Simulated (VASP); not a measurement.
# TaGa (Fm-3m) in VASP: notebook

TaGa is run at these levels: PBE, RPBE; tasks: single point.

All numbers are computed with VASP 6.6.1; they aren't measurements. Logs are shortened: lines on timing, memory, paths and dates and some standing lists are left out, and cuts for length are marked.

## 1. The cell of the first run

It takes space group Fm-3m (No. 225, cubic). Conventional cell: a = 5.366 Å, b = 5.366 Å, c = 5.366 Å, α = 90.00°, β = 90.00°, γ = 90.00°. Ga (site symmetry m-3m) has 6 Ta at 2.68 Å within 3.5 Å. Within 3.5 Å of Ta (site symmetry m-3m) lie 6 Ga at 2.68 Å.

## 2. Single point, PBE

INCAR

```
ALGO     = Normal         # electronic algorithm
EDIFF    = 1E-6           # SCF threshold, eV
ENCUT    = 500            # plane-wave cutoff, eV
GGA      = PE             # functional
GGA_COMPAT= False        
ISIF     = 2              # what is computed and relaxed
ISMEAR   = -1             # smearing method
LASPH    = True           # aspherical terms in the spheres
LCHARG   = False          # write CHGCAR
LREAL    = False          # projectors in reciprocal space
LWAVE    = False          # write WAVECAR
NBANDS   = 19             # bands
NELM     = 120            # most SCF steps
PREC     = Accurate       # precision mode
SIGMA    = 0.0133         # smearing width, eV
```

KPOINTS

```
k-points
0
Gamma
  6 6 6
```

POSCAR

```
TaGa
1.0
    0.0000000000      2.6830600000      2.6830600000
    2.6830600000      0.0000000000      2.6830600000
    2.6830600000      2.6830600000      0.0000000000
Ga Ta
1 1
Direct
    0.0000000000      0.0000000000      0.0000000000
    0.5000000000      0.5000000000      0.5000000000
```

Potentials or basis: VASP PAW PBE potentials, release 64 (Ga_d, Ta_pv).

Started as:

```console
> cat potpaw_PBE.64/Ga_d/POTCAR potpaw_PBE.64/Ta_pv/POTCAR > POTCAR
> mpirun -np 1 vasp_std > vasp.out
```

OUTCAR:

```text
EDIFF = 1E-6
   ENCUT = 500
   GGA = PE
   ISIF = 2
   ISMEAR = -1
   LASPH = True
   LREAL = False
   NELM = 120
   PREC = Accurate

 ion  position               nearest neighbor table
   1  0.000  0.000  0.000-   2 2.68   2 2.68   2 2.68   2 2.68   2 2.68   2 2.68
   2  0.500  0.500  0.500-   1 2.68   1 2.68   1 2.68   1 2.68   1 2.68   1 2.68

  LATTYP: Found a face centered cubic cell.
 ALAT       =     5.3661200000

  Lattice vectors:

 A1 = (   0.0000000000,   2.6830600000,   2.6830600000)
 A2 = (   2.6830600000,   0.0000000000,   2.6830600000)
 A3 = (   2.6830600000,   2.6830600000,   0.0000000000)

Analysis of symmetry for initial positions (statically):
=====================================================================
 Subroutine PRICEL returns:
 Original cell was already a primitive cell.

 Routine SETGRP: Setting up the symmetry group for a
 face centered cubic supercell.

 Subroutine GETGRP returns: Found 48 space group operations
 (whereof 48 operations were pure point group operations)
 out of a pool of 48 trial point group operations.

The static configuration has the point symmetry O_h .

Analysis of symmetry for dynamics (positions and initial velocities):
=====================================================================
 Subroutine PRICEL returns:
 Original cell was already a primitive cell.

 Routine SETGRP: Setting up the symmetry group for a
 face centered cubic supercell.

 Subroutine GETGRP returns: Found 48 space group operations
 (whereof 48 operations were pure point group operations)
 out of a pool of 48 trial point group operations.

The dynamic configuration has the point symmetry O_h .

 Subroutine INISYM returns: Found 48 space group operations
 (whereof 48 operations are pure point group operations),
 and found     1 'primitive' translations

----------------------------------------------------------------------------------------

                                     Primitive cell

  volume of cell :      38.6297

  direct lattice vectors                    reciprocal lattice vectors
     0.000000000  2.683060000  2.683060000    -0.186354386  0.186354386  0.186354386
     2.683060000  0.000000000  2.683060000     0.186354386 -0.186354386  0.186354386
     2.683060000  2.683060000  0.000000000     0.186354386  0.186354386 -0.186354386

  length of vectors
     3.794419841  3.794419841  3.794419841     0.322775265  0.322775265  0.322775265

  position of ions in fractional coordinates (direct lattice)
     0.000000000  0.000000000  0.000000000
     0.500000000  0.500000000  0.500000000

  ion indices of the primitive-cell ions
   primitive index   ion index
                 1           1
                 2           2

----------------------------------------------------------------------------------------

 KPOINTS: k-points

Automatic generation of k-mesh.
 Grid dimensions read from file:
 generate k-points for:    6    6    6

 Generating k-lattice:

  Cartesian coordinates                     Fractional coordinates (reciprocal lattice)
    -0.031059064  0.031059064  0.031059064     0.166666667  0.000000000  0.000000000
     0.031059064 -0.031059064  0.031059064     0.000000000  0.166666667  0.000000000
     0.031059064  0.031059064 -0.031059064     0.000000000  0.000000000  0.166666667

  Length of vectors
     0.053795878  0.053795878  0.053795878

  Shift w.r.t. Gamma in fractional coordinates (k-lattice)
     0.000000000  0.000000000  0.000000000

 Subroutine IBZKPT returns following result:
 ===========================================

 Found     16 irreducible k-points:

 Following reciprocal coordinates:
            Coordinates               Weight
  0.000000  0.000000  0.000000      1.000000
  0.166667  0.000000  0.000000      8.000000
  0.333333  0.000000  0.000000      8.000000
  0.500000  0.000000  0.000000      4.000000
  0.166667  0.166667  0.000000      6.000000
  0.333333  0.166667  0.000000     24.000000
[... 8 lines left out ...]
 -0.333333  0.333333  0.166667     24.000000
 -0.333333  0.500000  0.166667     12.000000
   k-points           NKPTS =     16   k-points in BZ     NKDIM =     16   number of bands    NBANDS=     19
   number of dos      NEDOS =    301   number of ions     NIONS =      2
   total plane-waves  NPLWV =  21952
   dimension x,y,z NGX =    28 NGY =   28 NGZ =   28
   dimension x,y,z NGXF=    56 NGYF=   56 NGZF=   56
   ions per type =               1   1
   NGX,Y,Z   is equivalent  to a cutoff of  12.27, 12.27, 12.27 a.u.
   NGXF,Y,Z  is equivalent  to a cutoff of  24.54, 24.54, 24.54 a.u.
 SYSTEM =  unknown system
   PREC   = accura    normal or accurate (medium, high low for compatibility)
   ISTART =      0    job   : 0-new  1-cont  2-samecut
   ICHARG =      2    charge: 1-file 2-atom 10-const
   ISPIN  =      1    spin polarized calculation?
   LNONCOLLINEAR =      F non collinear calculations
   LSORBIT =      F    spin-orbit coupling
   LASPH  =      T    aspherical Exc in radial PAW
   ENCUT  =  500.0 eV  36.75 Ry    6.06 a.u.   6.92  6.92  6.92*2*pi/ulx,y,z
   NELM   =    120;   NELMIN=  2; NELMDL= -5     # of ELM steps
   EDIFF  = 0.1E-05   stopping-criterion for ELM
   LREAL  =      F    real-space projection
   EDIFFG = 0.1E-04   stopping-criterion for IOM
   NSW    =      0    number of steps for IOM
   IBRION =     -1    ionic relax: 0-MD 1-quasi-New 2-CG
   NFREE  =      0    steps in history (QN), initial steepest desc. (CG)
   ISIF   =      2    stress and relaxation
   ISYM   =      2    0-nonsym 1-usesym 2-fastsym
   POTIM  = 0.5000    time-step for ionic-motion
   TEBEG  =    0.0;   TEEND  =   0.0 temperature during run
   PSTRESS=    0.0 pullay stress
   NELECT =      24.0000    total number of electrons
   NUPDOWN=      -1.0000    fix difference up-down
   EMIN   =  10.00;   EMAX   =-10.00  energy-range for DOS
   EFERMI =   0.00;   METHOD = LEGACY
   ISMEAR =    -1;   SIGMA  =   0.01  broadening in eV -4-tet -1-fermi 0-gaus
   EFERMI_NEDOS =   21; number of points for ismear=-14 and -15
   IALGO  =     38    algorithm
   IMIX   =      4    mixing-type and parameters
     AMIX     =   0.40;   BMIX     =  1.00
     AMIX_MAG =   1.60;   BMIX_MAG =  1.00
  volume/ion in A,a.u.               =      19.31       130.34
  Fermi-wavevector in a.u.,A,eV,Ry     =   1.396920  2.639796 26.550211  1.951385
  Thomas-Fermi vector in A             =   2.520227
   LORBIT       =      0    0 simple, 1 ext, 2 COOP (PROOUT), +10 PAW based schemes
   GGA     = PE    functional components
   LHFCALC =     F    Hartree Fock is set to
   AEXX    =    0.0000 exact exchange contribution
   IVDW    =     0    specifies the selected vdW correction
   LEPSILON=     F    determine dielectric tensor
   LRPA    =     F    only Hartree local field effects (RPA)
 non-spin polarized calculation
  energy-cutoff  :      500.00
  volume of cell :       38.63
 maximum number of plane-waves:      1002
   NGX = 13   NGY = 13   NGZ = 13

 number of electron      23.9999991 magnetization

 Free energy of the ion-electron system (eV)
  ---------------------------------------------------
  ext. energy  EPLUGINS =         0.00000000
  ---------------------------------------------------
  free energy    TOTEN  =       -14.16237081 eV

  energy without entropy =      -14.16134006  energy(sigma->0) =      -14.16185543

 E-fermi :   5.4980     XC(G=0): -11.5558

 val. band max:        4.9891711011   @ k =   0.1667   0.1667   0.0000
 cond. band min:       5.5154964394   @ k =   0.3333   0.3333   0.0000
 fundamental gap:      0.5263253383
 Fermi energy:         5.4980359545

 k-point     1 :       0.0000    0.0000    0.0000
  band No.  band energies     occupation
      1     -29.7657      2.00000
      2     -29.7657      2.00000
      3     -29.7657      2.00000
      4      -9.1751      2.00000
      5      -9.1751      2.00000
      6      -9.0835      2.00000
[... 11 lines left out ...]
     18      13.6692      0.00000
     19      14.5054      0.00000

 k-point     2 :       0.1667    0.0000    0.0000
  band No.  band energies     occupation
      1     -29.7878      2.00000
      2     -29.7693      2.00000
      3     -29.7693      2.00000
      4      -9.1562      2.00000
      5      -9.1562      2.00000
      6      -9.0787      2.00000
[... 11 lines left out ...]
     18      14.2587      0.00000
     19      15.9579      0.00000

 k-point     3 :       0.3333    0.0000    0.0000
  band No.  band energies     occupation
      1     -29.8316      2.00000
      2     -29.7763      2.00000
      3     -29.7763      2.00000
      4      -9.1194      2.00000
      5      -9.1194      2.00000
      6      -9.0686      2.00000
[... 11 lines left out ...]
     18      13.3523      0.00000
     19      15.7573      0.00000

 k-point     4 :       0.5000    0.0000    0.0000
  band No.  band energies     occupation
      1     -29.8534      2.00000
      2     -29.7799      2.00000
      3     -29.7799      2.00000
      4      -9.1017      2.00000
      5      -9.1017      2.00000
      6      -9.0631      2.00000
[... 11 lines left out ...]
     18      13.4950      0.00000
     19      15.7569      0.00000

 k-point     5 :       0.1667    0.1667    0.0000
  band No.  band energies     occupation
      1     -29.7877      2.00000
      2     -29.7739      2.00000
      3     -29.7739      2.00000
      4      -9.1674      2.00000
      5      -9.1436      2.00000
      6      -9.0923      2.00000
[... 11 lines left out ...]
     18      14.8029      0.00000
     19      15.9896      0.00000
[... 158 lines left out ...]
      2     -29.7981      2.00000
      3     -29.7981      2.00000
      4      -9.1689      2.00000
      5      -9.1447      2.00000
      6      -9.1191      2.00000
[... 11 lines left out ...]
     18      12.3873      0.00000
     19      17.4275      0.00000

 k-point    14 :       0.5000    0.3333    0.1667
  band No.  band energies     occupation
      1     -29.8304      2.00000
      2     -29.8008      2.00000
      3     -29.7869      2.00000
      4      -9.1455      2.00000
      5      -9.1136      2.00000
      6      -9.0830      2.00000
[... 11 lines left out ...]
     18      14.1852      0.00000
     19      16.0606      0.00000

 k-point    15 :      -0.3333    0.3333    0.1667
  band No.  band energies     occupation
      1     -29.8329      2.00000
      2     -29.8110      2.00000
      3     -29.7921      2.00000
      4      -9.1472      2.00000
      5      -9.1064      2.00000
      6      -9.0605      2.00000
[... 11 lines left out ...]
     18      14.4490      0.00000
     19      16.9161      0.00000

 k-point    16 :      -0.3333    0.5000    0.1667
  band No.  band energies     occupation
      1     -29.8329      2.00000
      2     -29.8098      2.00000
      3     -29.8002      2.00000
      4      -9.1630      2.00000
      5      -9.1186      2.00000
      6      -9.0890      2.00000
[... 11 lines left out ...]
     18      14.4559      0.00000
     19      16.8778      0.00000

------------------------ aborting loop because EDIFF is reached ----------------------------------------

  FORCE on cell =-STRESS in cart. coord.  units (eV):
  Direction    XX          YY          ZZ          XY          YZ          ZX
  --------------------------------------------------------------------------------------
  -------------------------------------------------------------------------------------
  Total       -2.0667640     -2.0667640     -2.0667640      0.0000000      0.0000000      0.0000000
  in kB      -85.7196356    -85.7196356    -85.7196356      0.0000000      0.0000000      0.0000000
  external PRESSURE =     -85.7196356 kB  Pullay stress =       0.0000000 kB

 VOLUME and BASIS-vectors are now :
 -----------------------------------------------------------------------------
  energy-cutoff  :      500.00
  volume of cell :       38.63
      direct lattice vectors                 reciprocal lattice vectors
     0.000000000  2.683060000  2.683060000    -0.186354386  0.186354386  0.186354386
     2.683060000  0.000000000  2.683060000     0.186354386 -0.186354386  0.186354386
     2.683060000  2.683060000  0.000000000     0.186354386  0.186354386 -0.186354386

 POSITION                                       TOTAL-FORCE (eV/Angst)
 -----------------------------------------------------------------------------------
      0.00000      0.00000      0.00000         0.000000      0.000000      0.000000
      2.68306      2.68306      2.68306        -0.000000     -0.000000     -0.000000
 -----------------------------------------------------------------------------------
    total drift:                                0.000000      0.000000      0.000000

  FREE ENERGIE OF THE ION-ELECTRON SYSTEM (eV)
  ---------------------------------------------------
  free  energy   TOTEN  =       -14.1623708062 eV

  energy  without entropy=      -14.1613400593  energy(sigma->0) =      -14.16185543
```

Wall time 12 s (1 thread of Intel Xeon 8481C, shared host); peak memory 0.16 GiB.

Results:

- Free energy: -14.1624 eV
- Pressure: -8.6 GPa
- Band gap on the k mesh: zero (bands 12 and 13 overlap by 1.60 eV)

Levels at points of the mesh, in eV from the Fermi level:
```
           k point  band 9  band 10  band 11  band 12  band 13  band 14  band 15  band 16
(0.00, 0.00, 0.00)   -9.97    -0.52    -0.52    -0.52     0.36     0.36     4.24     4.24
(0.50, 0.00, 0.00)   -6.09    -5.52    -2.20    -2.20     1.41     1.41     2.01     5.54
(0.50, 0.50, 0.00)   -7.10    -2.83    -2.18     1.09     1.09     1.25     2.01     2.01
```

Caveat: the cell stands under tension; spin-orbit coupling is left out, which moves the levels of the heavy elements.

## 3. Single point, RPBE

INCAR

```
SYSTEM = TaGa
  ALGO = Normal
  EDIFF = 1E-6
  ENCUT = 500
  GGA = RP
  GGA_COMPAT = .False.
  ISIF = 2
  ISMEAR = -1
  LASPH = .True.
  LCHARG = .True.
  LELF = .True.
  LREAL = .False.
  LVHAR = .True.
  LWAVE = .False.
  NBANDS = 19
  NELM = 120
  PREC = Accurate
  SIGMA = 0.005
```

KPOINTS

```
k-points
0
Gamma
  6 6 6
  0 0 0
```

POSCAR is that of step 2.

Potentials or basis: VASP PAW PBE potentials, release 64 (Ga_d, Ta_pv).

Started as:

```console
> cat potpaw_PBE.64/Ga_d/POTCAR potpaw_PBE.64/Ta_pv/POTCAR > POTCAR
> mpirun -np 1 vasp_std > vasp.out
```

Run time: 11 s. Hardware: 1 thread of Intel Xeon 8481C, shared host; peak memory 0.16 GiB.

The run converged. Its results:

- Free energy: -13.2930 eV
- Pressure: -5.9 GPa
- Band gap on the k mesh: zero (bands 12 and 13 overlap by 1.58 eV)

Levels at points of the mesh, in eV from the Fermi level:
```csv
k point,band 8,band 9,band 10,band 11,band 12,band 13,band 14,band 15,band 16,band 17
"(0.00, 0.00, 0.00)",-14.62,-9.98,-0.53,-0.53,-0.53,0.33,0.33,4.24,4.24,4.24
"(0.50, 0.00, 0.00)",-14.57,-6.10,-5.54,-2.21,-2.21,1.41,1.41,2.02,5.51,7.95
"(0.50, 0.50, 0.00)",-14.55,-7.09,-2.88,-2.20,1.06,1.06,1.22,2.01,2.01,2.24
```

Caveat: the cell stands under tension; the PAW data sets were made with another functional, which shifts forces and pressure a little; spin-orbit coupling is left out, which moves the levels of the heavy elements.

The gap in the log of VASP goes by the Fermi energy; the results here count the filled bands.